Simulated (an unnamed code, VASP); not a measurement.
## Sb2Se3: VASP beside the unnamed code

```
CELL_PARAMETERS angstrom
11.77000 0.00000 0.00000
0.00000 3.96200 0.00000
0.00000 0.00000 11.62000
ATOMIC_POSITIONS crystal
Sb 0.02557 0.25000 0.32835
Sb 0.97443 0.75000 0.67165
Sb 0.47443 0.75000 0.82835
Sb 0.52557 0.25000 0.17165
Sb 0.14878 0.75000 0.03905
Sb 0.85122 0.25000 0.96095
Sb 0.35122 0.25000 0.53905
Sb 0.64878 0.75000 0.46095
Se 0.05538 0.25000 0.86894
Se 0.94462 0.75000 0.13106
Se 0.44462 0.75000 0.36894
Se 0.55538 0.25000 0.63106
Se 0.12890 0.75000 0.44750
Se 0.87110 0.25000 0.55250
Se 0.37110 0.25000 0.94750
Se 0.62890 0.75000 0.05250
Se 0.21516 0.25000 0.19575
Se 0.78484 0.75000 0.80425
Se 0.28484 0.75000 0.69575
Se 0.71516 0.25000 0.30425
```

Alike in both runs: functional PBE; k mesh 3 × 7 × 3; occupations fermi-dirac, width 0.02 eV; no spin polarisation.

The unnamed code relaxed the structure, and its values are those at the end. VASP's run is a single point on that final structure, the one shown.

```csv
,VASP,unnamed code
version,VASP 6.6.1,unnamed code
potentials or method,"VASP PAW PBE potentials, release 64 (Sb, Se)","plane-wave PAW, scalar-relativistic"
plane-wave cutoff (eV),520,420
valence electrons in the cell,112,312
```

|  | VASP | unnamed code | unnamed code less VASP |
| --- | --- | --- | --- |
| gap on the k mesh at the Fermi level (eV) | 0.92 | 0.94 | +0.018 |
| pressure (GPa) | 1.8 | 1.8 | -0.01 |
| rms of the force components (eV/Å) | 0.017 | 0.005 | -0.0122 |

VASP's potentials hold 112 valence electrons a cell and the unnamed code's 312, so a difference there can come from the potentials and not from the codes. The unnamed code's warnings: stress scf threshold loose.

Neither program's run includes spin-orbit coupling.

Time and hardware:

- unnamed code: 9.8 min of wall time on 2 threads of an Arm Neoverse N1, started by `dft run input.yaml --threads 2 --pin off --max-ram 5120MiB --backend cpu --events-out ev --progress --plain --runs-dir out`.

Each run was timed once on a shared host, so it is rough. The unnamed code's time covers its whole relaxation, of 5 steps. The unnamed code was a development build.
